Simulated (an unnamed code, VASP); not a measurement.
# TiZn3N3 in VASP and in the unnamed code

File INCAR:

```
SYSTEM = TiZn3N3
PREC = Accurate
ENCUT = 600
EDIFF = 1E-6
ISMEAR = 0
SIGMA = 0.15
LREAL = .False.
LASPH = .True.
NELM = 150
ALGO = Normal
ISIF = 3
LWAVE = .False.
LCHARG = .False.
ISPIN = 2
MAGMOM = 1 0 0 0 0 0 0
LORBIT = 11
LMAXMIX = 4
GGA = PE
IBRION = 2
NSW = 36
EDIFFG = -0.08
```

Contents of KPOINTS:

```
Automatic mesh
0
Gamma
  3 3 3
  0 0 0
```

Contents of POSCAR:

```
TiZn3N3
1.0
    5.1393404200      0.0000000000      0.0000000000
   -2.5696702100      4.4507993600      0.0000000000
    0.0000000000      0.0000000000      4.2199846100
Ti Zn N
1 3 3
Direct
    0.0000000000      0.0000000000      0.0000000000
    0.0000000000      0.0000000000      0.5000000000
    0.3333333300      0.6666666700      0.0000000000
    0.6666666700      0.3333333300      0.0000000000
    0.5390446700      0.0000000000      0.0000000000
    0.0000000000      0.5390446700      0.0000000000
    0.4609553300      0.4609553300      0.0000000000
```

Input for the unnamed code:

```yaml
crystal:
  lattice:
    - [5.13934042, 0.0, 0.0]
    - [-2.56967021, 4.45079936, 0.0]
    - [0.0, 0.0, 4.21998461]
  atoms:
    - { symbol: Ti, position: [0.0, 0.0, 0.0], spin: 1.0 }
    - { symbol: Zn, position: [0.0, 0.0, 0.5] }
    - { symbol: Zn, position: [0.33333333, 0.66666667, 0.0] }
    - { symbol: Zn, position: [0.66666667, 0.33333333, 0.0] }
    - { symbol: "N", position: [0.53904467, 0.0, 0.0] }
    - { symbol: "N", position: [0.0, 0.53904467, 0.0] }
    - { symbol: "N", position: [0.46095533, 0.46095533, 0.0] }
basis:
  ecutwfc: 420
kpoints:
  mp_grid: { grid: [3, 3, 3] }
hamiltonian:
  xc: pbe
scf:
  occupations: { method: gaussian, width: 0.15 }
  lower_state_search: "off"
output:
  forces: true
  stress: true
  eigenvalues: true
  populations: true
magnetization:
  spin_polarized: true
relax:
  adjacent_minimum: "off"
  f_tol: 0.08
  max_steps: 16
  cell: { stress_tol: 0.8 }
```

Alike in both runs: task relaxation of cell and atoms; functional PBE; k mesh 3 × 3 × 3; occupations gaussian, width 0.15 eV; collinear spin.

```csv
,VASP,unnamed code
version,VASP 6.6.1,unnamed code
potentials or method,"VASP PAW PBE potentials, release 64 (Ti_sv, Zn, N), cutoff 600 eV","scalar-relativistic, plane waves, PAW"
valence electrons in the cell,63,63
```

```tsv
	VASP	unnamed code	unnamed code less VASP
gap on the k mesh at the Fermi level, each at its own relaxed structure (eV)	none	none	-
net moment per atom (μB)	0.00	0.06	+0.059
size of the moment on the site where the two differ most (μB)	0.00	0.07	+0.067
relaxed volume (Å³/atom)	21.24	21.48	+0.237
relaxed cell length with the largest relative difference (Å)	5.230	5.291	+0.0605
```

Site moments also hang on the region over which each program counts them. A gap of «none» marks a metal or a gap that the smearing closes.

The k mesh is coarse, so the values compare programs but aren't converged. Noted on VASP's run: the volume moved by over 15 %.

Run times:

- unnamed code: 6.4 min of wall time on 1 thread of an Intel Xeon at 2.5 GHz (Skylake/Cascade Lake), started by `dft run input.yaml --threads 1 --pin off --max-ram 2560MiB --backend cpu --events-out ev --progress --plain --runs-dir out`.

Each time is that of a single run on a host shared with other jobs, which can slow it. The unnamed code's time covers its whole relaxation, of 12 steps. The unnamed code was a development build.
